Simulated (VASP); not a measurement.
# RbBr (P1) in VASP: single point with r2SCAN

Aim: the single point of RbBr with r2SCAN.

Program: VASP 6.6.1. These are calculated values, not measurements. Logs are shortened: lines on timing, memory, paths and dates and some standing lists are left out, and cuts for length are marked.

**1. The cell of the first run**

The typed cell holds 4 atoms: a = 5.871 Å, b = 5.871 Å, c = 6.848 Å, α = 90.00°, β = 90.00°, γ = 120.00°.

**2. Single point, r2SCAN**

File POSCAR:

```
RbBr
1.0
    5.8709100000      0.0000000000      0.0000000000
   -2.9354550000      5.0843580000      0.0000000000
    0.0000000000      0.0000000000      6.8479040000
Rb Br
2 2
Direct
    0.3315788629      0.6732413414     -0.0686290287
    0.6718871320      0.3378133483      0.4498480119
    0.3354899271      0.6570733217      0.4290488009
    0.6655610175      0.3270930174      0.9381083613
```

File INCAR.step1:

```
ALGO = Normal ; EDIFF = 1E-4
ENCUT = 520 ; GGA = PE
ISMEAR = -1 ; LASPH = True
LCHARG = False ; LREAL = False
LWAVE = True ; NBANDS = 24
NELM = 100 ; PREC = Accurate
SIGMA = 0.026
```

File INCAR.step2:

```
ALGO = Normal ; EDIFF = 1E-6
ENCUT = 520 ; ISIF = 2
ISMEAR = -1 ; ISTART = 1
LASPH = True ; LCHARG = True
LELF = True ; LMIXTAU = True
LREAL = False ; LVHAR = True
LWAVE = False ; METAGGA = R2SCAN
NBANDS = 24 ; NELM = 100
PREC = Accurate ; SIGMA = 0.026
```

File KPOINTS:

```
k-points
0
Gamma
  6 6 2
```

Potentials or basis: VASP PAW PBE potentials, release 64 (Rb_sv, Br).

Command:

```
cat potpaw_PBE.64/Rb_sv/POTCAR potpaw_PBE.64/Br/POTCAR > POTCAR
cp INCAR.step1 INCAR
mpirun -np 1 vasp_std > vasp.out
cp INCAR.step2 INCAR
mpirun -np 1 vasp_std > vasp.out
```

OUTCAR:

```text
EDIFF = 1E-6
   ENCUT = 520
   ISIF = 2
   ISMEAR = -1
   ISTART = 1
   LASPH = True
   LREAL = False
   METAGGA = R2SCAN
   NELM = 100
   PREC = Accurate

 ion  position               nearest neighbor table
   1  0.332  0.673  0.931-   4 3.32   4 3.39   3 3.41   3 3.44   4 3.46   2 4.70   2 4.72   2 4.76
                             2 4.88   2 4.90   2 4.94
   2  0.672  0.338  0.450-   3 3.34   4 3.34   3 3.38   3 3.46   4 3.50   1 4.70   1 4.72   1 4.76
                             1 4.88   1 4.90   1 4.94
   3  0.335  0.657  0.429-   2 3.34   2 3.38   1 3.41   1 3.44   2 3.46
   4  0.666  0.327  0.938-   1 3.32   2 3.34   1 3.39   1 3.46   2 3.50

  LATTYP: Found a hexagonal cell.
 ALAT       =     5.8709100000
 C/A-ratio  =     1.1664127026

  Lattice vectors:

 A1 = (   5.8709100000,   0.0000000000,   0.0000000000)
 A2 = (  -2.9354550000,   5.0843580000,   0.0000000000)
 A3 = (   0.0000000000,   0.0000000000,   6.8479040000)

Analysis of symmetry for initial positions (statically):
=====================================================================
 Subroutine PRICEL returns:
 Original cell was already a primitive cell.

 Routine SETGRP: Setting up the symmetry group for a
 hexagonal supercell.

 Subroutine GETGRP returns: Found  1 space group operations
 (whereof  1 operations were pure point group operations)
 out of a pool of 24 trial point group operations.

The static configuration has the point symmetry C_1 .

Analysis of symmetry for dynamics (positions and initial velocities):
=====================================================================
 Subroutine PRICEL returns:
 Original cell was already a primitive cell.

 Routine SETGRP: Setting up the symmetry group for a
 hexagonal supercell.

 Subroutine GETGRP returns: Found  1 space group operations
 (whereof  1 operations were pure point group operations)
 out of a pool of 24 trial point group operations.

The dynamic configuration has the point symmetry C_1 .

 Subroutine INISYM returns: Found  1 space group operations
 (whereof  1 operations are pure point group operations),
 and found     1 'primitive' translations

----------------------------------------------------------------------------------------

                                     Primitive cell

  volume of cell :     204.4086

  direct lattice vectors                    reciprocal lattice vectors
     5.870910000  0.000000000  0.000000000     0.170331346  0.098340833  0.000000000
    -2.935455000  5.084358000  0.000000000     0.000000000  0.196681666  0.000000000
     0.000000000  0.000000000  6.847904000     0.000000000  0.000000000  0.146030085

  length of vectors
     5.870910000  5.870910690  6.847904000     0.196681689  0.196681666  0.146030085

  position of ions in fractional coordinates (direct lattice)
     0.331578863  0.673241341  0.931370971
     0.671887132  0.337813348  0.449848012
     0.335489927  0.657073322  0.429048801
     0.665561017  0.327093017  0.938108361

  ion indices of the primitive-cell ions
   primitive index   ion index
                 1           1
                 2           2
                 3           3
                 4           4

----------------------------------------------------------------------------------------

 KPOINTS: k-points

Automatic generation of k-mesh.
 Grid dimensions read from file:
 generate k-points for:    6    6    2

 Generating k-lattice:

  Cartesian coordinates                     Fractional coordinates (reciprocal lattice)
     0.028388558  0.016390139  0.000000000     0.166666667  0.000000000  0.000000000
     0.000000000  0.032780278  0.000000000     0.000000000  0.166666667  0.000000000
     0.000000000  0.000000000  0.073015042     0.000000000  0.000000000  0.500000000

  Length of vectors
     0.032780281  0.032780278  0.073015042

  Shift w.r.t. Gamma in fractional coordinates (k-lattice)
     0.000000000  0.000000000  0.000000000

 Subroutine IBZKPT returns following result:
 ===========================================

 Found     40 irreducible k-points:

 Following reciprocal coordinates:
            Coordinates               Weight
  0.000000  0.000000  0.000000      1.000000
  0.166667  0.000000  0.000000      2.000000
  0.000000  0.166667  0.000000      2.000000
 -0.166667  0.166667  0.000000      2.000000
  0.333333  0.000000  0.000000      2.000000
  0.000000  0.333333  0.000000      2.000000
[... 16 lines left out ...]
  0.000000  0.166667  0.500000      2.000000
 -0.166667  0.166667  0.500000      2.000000
 [... further k-points ...]
   k-points           NKPTS =     40   k-points in BZ     NKDIM =     40   number of bands    NBANDS=     24
   number of dos      NEDOS =    301   number of ions     NIONS =      4
   total plane-waves  NPLWV = 124416
   dimension x,y,z NGX =    48 NGY =   48 NGZ =   54
   dimension x,y,z NGXF=    96 NGYF=   96 NGZF=  108
   ions per type =               2   2
   NGX,Y,Z   is equivalent  to a cutoff of  13.59, 13.59, 13.11 a.u.
   NGXF,Y,Z  is equivalent  to a cutoff of  27.18, 27.18, 26.22 a.u.
 SYSTEM =  unknown system
   PREC   = accura    normal or accurate (medium, high low for compatibility)
   ISTART =      1    job   : 0-new  1-cont  2-samecut
   ICHARG =      0    charge: 1-file 2-atom 10-const
   ISPIN  =      1    spin polarized calculation?
   LNONCOLLINEAR =      F non collinear calculations
   LSORBIT =      F    spin-orbit coupling
   LASPH  =      T    aspherical Exc in radial PAW
   ENCUT  =  520.0 eV  38.22 Ry    6.18 a.u.  10.92 10.92 12.73*2*pi/ulx,y,z
   NELM   =    100;   NELMIN=  2; NELMDL=  0     # of ELM steps
   EDIFF  = 0.1E-05   stopping-criterion for ELM
   LREAL  =      F    real-space projection
   EDIFFG = 0.1E-04   stopping-criterion for IOM
   NSW    =      0    number of steps for IOM
   IBRION =     -1    ionic relax: 0-MD 1-quasi-New 2-CG
   NFREE  =      0    steps in history (QN), initial steepest desc. (CG)
   ISIF   =      2    stress and relaxation
   ISYM   =      2    0-nonsym 1-usesym 2-fastsym
   POTIM  = 0.5000    time-step for ionic-motion
   TEBEG  =    0.0;   TEEND  =   0.0 temperature during run
   PSTRESS=    0.0 pullay stress
   NELECT =      32.0000    total number of electrons
   NUPDOWN=      -1.0000    fix difference up-down
   EMIN   =  10.00;   EMAX   =-10.00  energy-range for DOS
   EFERMI =   0.00;   METHOD = LEGACY
   ISMEAR =    -1;   SIGMA  =   0.03  broadening in eV -4-tet -1-fermi 0-gaus
   EFERMI_NEDOS =   21; number of points for ismear=-14 and -15
   IALGO  =     38    algorithm
   IMIX   =      4    mixing-type and parameters
     AMIX     =   0.40;   BMIX     =  1.00
     AMIX_MAG =   1.60;   BMIX_MAG =  1.00
  volume/ion in A,a.u.               =      51.10       344.85
  Fermi-wavevector in a.u.,A,eV,Ry     =   0.882318  1.667339 10.591930  0.778485
  Thomas-Fermi vector in A             =   2.002933
   LORBIT       =      0    0 simple, 1 ext, 2 COOP (PROOUT), +10 PAW based schemes
   METAGGA = R2SCAN    functional components
   LHFCALC =     F    Hartree Fock is set to
   AEXX    =    0.0000 exact exchange contribution
   IVDW    =     0    specifies the selected vdW correction
   LEPSILON=     F    determine dielectric tensor
   LRPA    =     F    only Hartree local field effects (RPA)
 non-spin polarized calculation
  energy-cutoff  :      520.00
  volume of cell :      204.41
 maximum number of plane-waves:      5532
 NGX is ok and might be reduce to    48

 number of electron      32.0000000 magnetization

 Free energy of the ion-electron system (eV)
  ---------------------------------------------------
  ext. energy  EPLUGINS =         0.00000000
  ---------------------------------------------------
  free energy    TOTEN  =       -62.02577415 eV

  energy without entropy =      -62.02577415  energy(sigma->0) =      -62.02577415

 E-fermi :  -2.2844     XC(G=0):  -6.4396

 val. band max:       -2.9414378527   @ k =   0.0000   0.0000   0.0000
 cond. band min:       1.7151055180   @ k =   0.0000   0.0000   0.0000
 fundamental gap:      4.6565433707
 Fermi energy:        -2.2843971251

 k-point     1 :       0.0000    0.0000    0.0000
  band No.  band energies     occupation
      1     -28.3082      2.00000
      2     -28.2975      2.00000
      3     -15.4973      2.00000
      4     -15.4535      2.00000
      5     -11.9670      2.00000
      6     -11.9246      2.00000
[... 16 lines left out ...]
     23       5.8032      0.00000
     24       5.9535      0.00000

 k-point     2 :       0.1667    0.0000    0.0000
  band No.  band energies     occupation
      1     -28.3074      2.00000
      2     -28.2979      2.00000
      3     -15.5047      2.00000
      4     -15.4661      2.00000
      5     -11.9583      2.00000
      6     -11.9280      2.00000
[... 16 lines left out ...]
     23       5.8031      0.00000
     24       6.0427      0.00000

 k-point     3 :       0.0000    0.1667    0.0000
  band No.  band energies     occupation
      1     -28.3074      2.00000
      2     -28.2979      2.00000
      3     -15.5047      2.00000
      4     -15.4655      2.00000
      5     -11.9585      2.00000
      6     -11.9280      2.00000
[... 16 lines left out ...]
     23       5.7971      0.00000
     24       6.0438      0.00000
[... 514 lines left out ...]
 k-point    23 :       0.0000    0.1667    0.5000
  band No.  band energies     occupation
      1     -28.3043      2.00000
      2     -28.3007      2.00000
      3     -15.5233      2.00000
      4     -15.5080      2.00000
      5     -11.9033      2.00000
      6     -11.8905      2.00000
[... 16 lines left out ...]
     23       6.1569      0.00000
     24       6.3774      0.00000

 k-point    24 :      -0.1667    0.1667    0.5000
  band No.  band energies     occupation
      1     -28.3043      2.00000
      2     -28.3007      2.00000
      3     -15.5220      2.00000
      4     -15.5091      2.00000
      5     -11.9040      2.00000
      6     -11.8914      2.00000
[... 16 lines left out ...]
     23       6.1764      0.00000
     24       6.3826      0.00000

 [... further k-points ...]

------------------------ aborting loop because EDIFF is reached ----------------------------------------

  FORCE on cell =-STRESS in cart. coord.  units (eV):
  Direction    XX          YY          ZZ          XY          YZ          ZX
  --------------------------------------------------------------------------------------
  -------------------------------------------------------------------------------------
  Total        0.1857414      0.1835526      0.3584370      0.0314582     -0.0143982      0.0049567
  in kB        1.4558615      1.4387052      2.8094689      0.2465732     -0.1128544      0.0388515
  external PRESSURE =       1.9013452 kB  Pullay stress =       0.0000000 kB

 VOLUME and BASIS-vectors are now :
 -----------------------------------------------------------------------------
  energy-cutoff  :      520.00
  volume of cell :      204.41
      direct lattice vectors                 reciprocal lattice vectors
     5.870910000  0.000000000  0.000000000     0.170331346  0.098340833  0.000000000
    -2.935455000  5.084358000  0.000000000     0.000000000  0.196681666  0.000000000
     0.000000000  0.000000000  6.847904000     0.000000000  0.000000000  0.146030085

 POSITION                                       TOTAL-FORCE (eV/Angst)
 -----------------------------------------------------------------------------------
     -0.02960      3.42300      6.37794         0.052116     -0.090965      0.030521
      2.95295      1.71756      3.08052         0.028503     -0.082324     -0.162980
      0.04082      3.34080      2.93808        -0.040177      0.086872      0.055762
      2.94728      1.66306      6.42408        -0.040442      0.086417      0.076696
 -----------------------------------------------------------------------------------
    total drift:                                0.000275     -0.000393     -0.000577

  FREE ENERGIE OF THE ION-ELECTRON SYSTEM (eV)
  ---------------------------------------------------
  free  energy   TOTEN  =       -62.0257741457 eV

  energy  without entropy=      -62.0257741457  energy(sigma->0) =      -62.02577415
```

Wall time 7.8 min (1 thread of Intel Xeon Platinum 8559C (Emerald Rapids), shared host); peak memory 0.44 GiB.

Results:

```
Free energy            : -62.0258 eV
Pressure               : 0.2 GPa
Largest force          : 0.185 eV/Å
Band gap on the k mesh : 4.66 eV
```

Forces on the atoms (eV/Å):
```
Rb   0.052 -0.091  0.031
Rb   0.029 -0.082 -0.163
Br  -0.040  0.087  0.056
Br  -0.040  0.086  0.077
```

Caveat: the k points lie up to 0.46 Å⁻¹ apart; the atoms stand as in a frame of molecular dynamics; the structure was generated, so it needn't be the stable form of RbBr; the PAW data sets were made with another functional, which shifts forces and pressure a little. A k mesh can miss the band edges.
